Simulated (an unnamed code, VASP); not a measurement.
Ta3BN3: VASP beside the unnamed code

```xyz
7
Lattice="4.3604 0.0000 0.0000 0.0000 4.3604 0.0000 0.0000 0.0000 4.3337" Properties=species:S:1:pos:R:3 pbc="T T T"
Ta    2.1802    0.0000    2.0900
Ta    0.0000    2.1802    2.0900
Ta    0.0000    0.0000   -0.0770
B     0.0000    0.0000    2.0899
N     2.1802    0.0000    4.2566
N     0.0000    2.1802    4.2566
N     2.1802    2.1802    2.0907
```

Alike in both runs: functional PBE; k mesh 3 × 3 × 2; occupations gaussian, width 0.15 eV; no spin polarisation.

The unnamed code relaxed the structure, and its values are those at the end. VASP's run is a single point on that final structure, the one shown.

|  | VASP | unnamed code |
| --- | --- | --- |
| version | VASP 6.6.1 | unnamed code |
| potentials or method | VASP PAW PBE potentials, release 64 (Ta_pv, B, N) | scalar-relativistic, plane waves, PAW |
| plane-wave cutoff (eV) | 520 | 420 |
| valence electrons in the cell | 51 | 57 |

The unnamed code gave:

| Item | Value |
| --- | --- |
| gap on the k mesh at the Fermi level (eV) | none |
| pressure (GPa) | 0.0 |

Task: Which values does VASP return?

Result: gap on the k mesh at the Fermi level (eV): none; pressure (GPa): 0.5.

A gap of «none» marks a metal or a gap that the smearing closes. VASP's potentials hold 51 valence electrons a cell and the unnamed code's 57, so a difference there can come from the potentials and not from the codes.

The k mesh is coarse, so the values compare programs but aren't converged. Spin-orbit coupling is off throughout.

Cost of the runs:

- unnamed code: 45 s of wall time on 1 thread of an Arm Neoverse V1, started by `dft run input.yaml --threads 1 --pin off --max-ram 2560MiB --backend cpu --events-out ev --progress --plain --runs-dir out`.

Each run was timed once on a host shared with other jobs, which can slow it. The unnamed code's time covers its whole relaxation, of 16 steps. The unnamed code was a development build.
